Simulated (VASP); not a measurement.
# Os (Im-3m) in VASP: notebook, part 2 of 2

VASP 6.6.1. The steps go on from the part before.

## 3. Single point, PBEsol

Input file INCAR:

```
SYSTEM = Os
ALGO = Fast
EDIFF = 1E-6
ENCUT = 520
GGA = PS
ISIF = 2
ISMEAR = 0
LASPH = .TRUE.
LCHARG = .FALSE.
LREAL = .FALSE.
LWAVE = .FALSE.
NBANDS = 10
NELM = 80
PREC = Accurate
SIGMA = 0.1
```

Input file KPOINTS:

```
k-points
0
G
  20 20 20
  0 0 0
```

Input file POSCAR:

```
Os
1.0
   -1.5308949234      1.5308949234      1.5308949234
    1.5308949234     -1.5308949234      1.5308949234
    1.5308949234      1.5308949234     -1.5308949234
Os
1
Direct
    0.0000000000      0.0000000000      0.0000000000
```

Potentials or basis: VASP PAW PBE potentials, release 64 (Os).

Started as:

```bash
> cat potpaw_PBE.64/Os/POTCAR > POTCAR
> mpirun -np 1 vasp_std > vasp.out
```

OUTCAR:

```text
SYSTEM = Os
   EDIFF = 1E-6
   ENCUT = 520
   GGA = PS
   ISIF = 2
   ISMEAR = 0
   LASPH = .TRUE.
   LREAL = .FALSE.
   NELM = 80
   PREC = Accurate

 ion  position               nearest neighbor table
   1  0.000  0.000  0.000-

  LATTYP: Found a body centered cubic cell.
 ALAT       =     3.0617898468

  Lattice vectors:

 A1 = (  -1.5308949234,   1.5308949234,   1.5308949234)
 A2 = (   1.5308949234,  -1.5308949234,   1.5308949234)
 A3 = (   1.5308949234,   1.5308949234,  -1.5308949234)

Analysis of symmetry for initial positions (statically):
=====================================================================
 Subroutine PRICEL returns:
 Original cell was already a primitive cell.

 Routine SETGRP: Setting up the symmetry group for a
 body centered cubic supercell.

 Subroutine GETGRP returns: Found 48 space group operations
 (whereof 48 operations were pure point group operations)
 out of a pool of 48 trial point group operations.

The static configuration has the point symmetry O_h .

Analysis of symmetry for dynamics (positions and initial velocities):
=====================================================================
 Subroutine PRICEL returns:
 Original cell was already a primitive cell.

 Routine SETGRP: Setting up the symmetry group for a
 body centered cubic supercell.

 Subroutine GETGRP returns: Found 48 space group operations
 (whereof 48 operations were pure point group operations)
 out of a pool of 48 trial point group operations.

The dynamic configuration has the point symmetry O_h .

 Subroutine INISYM returns: Found 48 space group operations
 (whereof 48 operations are pure point group operations),
 and found     1 'primitive' translations

----------------------------------------------------------------------------------------

                                     Primitive cell

  volume of cell :      14.3515

  direct lattice vectors                    reciprocal lattice vectors
    -1.530894923  1.530894923  1.530894923     0.000000000  0.326606348  0.326606348
     1.530894923 -1.530894923  1.530894923     0.326606348  0.000000000  0.326606348
     1.530894923  1.530894923 -1.530894923     0.326606348  0.326606348  0.000000000

  length of vectors
     2.651587788  2.651587788  2.651587788     0.461891127  0.461891127  0.461891127

  position of ions in fractional coordinates (direct lattice)
     0.000000000  0.000000000  0.000000000

  ion indices of the primitive-cell ions
   primitive index   ion index
                 1           1

----------------------------------------------------------------------------------------

 KPOINTS: k-points

Automatic generation of k-mesh.
 Grid dimensions read from file:
 generate k-points for:   20   20   20

 Generating k-lattice:

  Cartesian coordinates                     Fractional coordinates (reciprocal lattice)
     0.000000000  0.016330317  0.016330317     0.050000000  0.000000000  0.000000000
     0.016330317  0.000000000  0.016330317     0.000000000  0.050000000  0.000000000
     0.016330317  0.016330317  0.000000000     0.000000000  0.000000000  0.050000000

  Length of vectors
     0.023094556  0.023094556  0.023094556

  Shift w.r.t. Gamma in fractional coordinates (k-lattice)
     0.000000000  0.000000000  0.000000000

 Subroutine IBZKPT returns following result:
 ===========================================

 Found    256 irreducible k-points:

 Following reciprocal coordinates:
            Coordinates               Weight
  0.000000  0.000000  0.000000      1.000000
  0.050000  0.000000  0.000000     12.000000
  0.100000  0.000000  0.000000     12.000000
  0.150000  0.000000  0.000000     12.000000
  0.200000  0.000000  0.000000     12.000000
  0.250000  0.000000  0.000000     12.000000
[... 16 lines left out ...]
  0.200000  0.100000  0.000000     48.000000
  0.250000  0.100000 -0.000000     48.000000
 [... further k-points ...]
   k-points           NKPTS =    256   k-points in BZ     NKDIM =    256   number of bands    NBANDS=     10
   number of dos      NEDOS =    301   number of ions     NIONS =      1
   total plane-waves  NPLWV =   8000
   dimension x,y,z NGX =    20 NGY =   20 NGZ =   20
   dimension x,y,z NGXF=    40 NGYF=   40 NGZF=   40
   ions per type =               1
   NGX,Y,Z   is equivalent  to a cutoff of  12.54, 12.54, 12.54 a.u.
   NGXF,Y,Z  is equivalent  to a cutoff of  25.08, 25.08, 25.08 a.u.
 SYSTEM =  Os
   PREC   = accura    normal or accurate (medium, high low for compatibility)
   ISTART =      0    job   : 0-new  1-cont  2-samecut
   ICHARG =      2    charge: 1-file 2-atom 10-const
   ISPIN  =      1    spin polarized calculation?
   LNONCOLLINEAR =      F non collinear calculations
   LSORBIT =      F    spin-orbit coupling
   LASPH  =      T    aspherical Exc in radial PAW
   ENCUT  =  520.0 eV  38.22 Ry    6.18 a.u.   4.93  4.93  4.93*2*pi/ulx,y,z
   NELM   =     80;   NELMIN=  2; NELMDL= -5     # of ELM steps
   EDIFF  = 0.1E-05   stopping-criterion for ELM
   LREAL  =      F    real-space projection
   EDIFFG = 0.1E-04   stopping-criterion for IOM
   NSW    =      0    number of steps for IOM
   IBRION =     -1    ionic relax: 0-MD 1-quasi-New 2-CG
   NFREE  =      0    steps in history (QN), initial steepest desc. (CG)
   ISIF   =      2    stress and relaxation
   ISYM   =      2    0-nonsym 1-usesym 2-fastsym
   POTIM  = 0.5000    time-step for ionic-motion
   TEBEG  =    0.0;   TEEND  =   0.0 temperature during run
   PSTRESS=    0.0 pullay stress
   NELECT =       8.0000    total number of electrons
   NUPDOWN=      -1.0000    fix difference up-down
   EMIN   =  10.00;   EMAX   =-10.00  energy-range for DOS
   EFERMI =   0.00;   METHOD = LEGACY
   ISMEAR =     0;   SIGMA  =   0.10  broadening in eV -4-tet -1-fermi 0-gaus
   EFERMI_NEDOS =   21; number of points for ismear=-14 and -15
   IALGO  =     68    algorithm
   IMIX   =      4    mixing-type and parameters
     AMIX     =   0.40;   BMIX     =  1.00
     AMIX_MAG =   1.60;   BMIX_MAG =  1.00
  volume/ion in A,a.u.               =      14.35        96.85
  Fermi-wavevector in a.u.,A,eV,Ry     =   1.347326  2.546077 24.698494  1.815288
  Thomas-Fermi vector in A             =   2.475086
   LORBIT       =      0    0 simple, 1 ext, 2 COOP (PROOUT), +10 PAW based schemes
   GGA     = PS    functional components
   LHFCALC =     F    Hartree Fock is set to
   AEXX    =    0.0000 exact exchange contribution
   IVDW    =     0    specifies the selected vdW correction
   LEPSILON=     F    determine dielectric tensor
   LRPA    =     F    only Hartree local field effects (RPA)
 non-spin polarized calculation
 RMM-DIIS sequential band-by-band and
 Gauss-broadening in eV      SIGMA  =   0.10
  energy-cutoff  :      520.00
  volume of cell :       14.35
 maximum number of plane-waves:       402
   NGX =  9   NGY =  9   NGZ =  9

 number of electron       8.0000001 magnetization

 Free energy of the ion-electron system (eV)
  ---------------------------------------------------
  ext. energy  EPLUGINS =         0.00000000
  ---------------------------------------------------
  free energy    TOTEN  =       -11.31931439 eV

  energy without entropy =      -11.31194963  energy(sigma->0) =      -11.31563201

 E-fermi :   9.1787     XC(G=0): -13.9962

 val. band max:        9.1769575978   @ k =   0.3000   0.2000   0.0500
 cond. band min:       9.1849137533   @ k =   0.1000   0.0500   0.0000
 fundamental gap:      0.0079561555
 Fermi energy:         9.1787015669

 k-point     1 :       0.0000    0.0000    0.0000
  band No.  band energies     occupation
      1      -1.8368      2.00000
      2       5.8131      2.00000
      3       5.8131      2.00000
      4       5.8131      2.00000
      5       9.1212      1.58361
      6       9.1212      1.58360
      7      25.4451      0.00000
      8      25.4451      0.00000
      9      25.4451      0.00000
     10      37.4499      0.00000

 k-point     2 :       0.0500    0.0000    0.0000
  band No.  band energies     occupation
      1      -1.7155      2.00000
      2       5.7501      2.00000
      3       5.8067      2.00000
      4       5.9261      2.00000
      5       9.0284      1.96649
      6       9.1249      1.55323
      7      25.5326      0.00000
      8      25.6444      0.00000
      9      25.6727      0.00000
     10      36.3308      0.00000
[... 274 lines left out ...]
 k-point    24 :       0.2500    0.1000   -0.0000
  band No.  band energies     occupation
      1       1.4453      2.00000
      2       4.4019      2.00000
      3       5.3646      2.00000
      4       8.4629      2.00000
      5       9.6093      0.00000
      6      10.0766      0.00000
      7      23.3005      0.00000
      8      24.7022      0.00000
      9      29.3133      0.00000
     10      30.5275      0.00000

 [... further k-points ...]
[... 5 lines left out ...]
  --------------------------------------------------------------------------------------
  -------------------------------------------------------------------------------------
  Total        0.0678894      0.0678894      0.0678894     -0.0000000      0.0000000      0.0000000
  in kB        7.5790813      7.5790813      7.5790813     -0.0000000      0.0000000      0.0000000
  external PRESSURE =       7.5790813 kB  Pullay stress =       0.0000000 kB

 VOLUME and BASIS-vectors are now :
 -----------------------------------------------------------------------------
  energy-cutoff  :      520.00
  volume of cell :       14.35
      direct lattice vectors                 reciprocal lattice vectors
    -1.530894923  1.530894923  1.530894923     0.000000000  0.326606348  0.326606348
     1.530894923 -1.530894923  1.530894923     0.326606348  0.000000000  0.326606348
     1.530894923  1.530894923 -1.530894923     0.326606348  0.326606348  0.000000000

 POSITION                                       TOTAL-FORCE (eV/Angst)
 -----------------------------------------------------------------------------------
      0.00000      0.00000      0.00000         0.000000      0.000000     -0.000000
 -----------------------------------------------------------------------------------
    total drift:                                0.000000      0.000000      0.000000

  FREE ENERGIE OF THE ION-ELECTRON SYSTEM (eV)
  ---------------------------------------------------
  free  energy   TOTEN  =       -11.3193143923 eV

  energy  without entropy=      -11.3119496258  energy(sigma->0) =      -11.31563201
```

stdout:

```text
POSCAR found type information on POSCAR Os
 POSCAR found :  1 types and       1 ions
 scaLAPACK will be used
 -----------------------------------------------------------------------------
|                                                                             |
|                                                                             |
|     You enforced a specific xc type in the INCAR file but a different       |
|     I HOPE YOU KNOW WHAT YOU ARE DOING!                                     |
|                                                                             |
 -----------------------------------------------------------------------------

 LDA part: xc-table for (Slater+PW92), standard interpolation
 POSCAR, INCAR and KPOINTS ok, starting setup
 FFT: planning ... GRIDC
 FFT: planning ... GRID_SOFT
 FFT: planning ... GRID
 WAVECAR not read
 entering main loop
```

Wall time 46 s (1 thread of AMD EPYC 7R43 (Zen 3), shared host); peak memory 0.12 GiB.

What came out:

| Property | Result |
| --- | --- |
| Free energy | -11.3193 eV |
| Pressure | 0.8 GPa |
| Band gap on the k mesh | zero (band 4 reaches 11.67 eV, above the bottom of band 5 at 6.99 eV) |

Caveat: the PAW data sets were made with another functional, which shifts forces and pressure a little; spin-orbit coupling is left out, which moves the levels of the heavy elements.
